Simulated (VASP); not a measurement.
Here is a VASP 6.6.1 calculation.

Contents of INCAR:

```
  PREC = Accurate
  ENCUT = 520
  EDIFF = 1E-6
  ISMEAR = 0
  SIGMA = 0.01
  LREAL = F
  LASPH = T
  NELM = 100
  ALGO = Normal
  ISIF = 2
  LWAVE = F
  LCHARG = F
  NBANDS = 16
```

The input KPOINTS:

```
Automatic mesh
0
Gamma
  4 4 4
```

File POSCAR:

```
InP
1.0
    0.0081134776      3.0806373472      2.9530454001
    2.9156633034      0.0870846592      2.8740742185
    2.9404444682      3.0264473304      0.0623034944
In P
1 1
Direct
    0.9929800000      0.0345700000      0.9994200000
    0.2163400000      0.2740300000      0.2830000000
```

Potentials or basis: VASP PAW LDA potentials, release 64 (In_d, P).

The run is started by

```bash
$ cat potpaw_LDA.64/In_d/POTCAR potpaw_LDA.64/P/POTCAR > POTCAR
$ mpirun -np 1 vasp_std > vasp.out
```

(1) What does it give for the band gap on the k mesh?

(2) Predict the pressure.

Answers

(1) 0.32 eV.

(2) -0.7 GPa.

Caveat: the k points lie up to 0.47 Å⁻¹ apart; spin-orbit coupling is left out, which moves the levels of the heavy elements; forces of over 1 eV/Å act on the atoms, so gaps and moduli don't describe the material at rest.

The LDA single point behind this (2 atoms in its input) took 30 s of wall time on one MPI rank of Intel Xeon 8259CL. The host was shared with other jobs, which can slow a run.
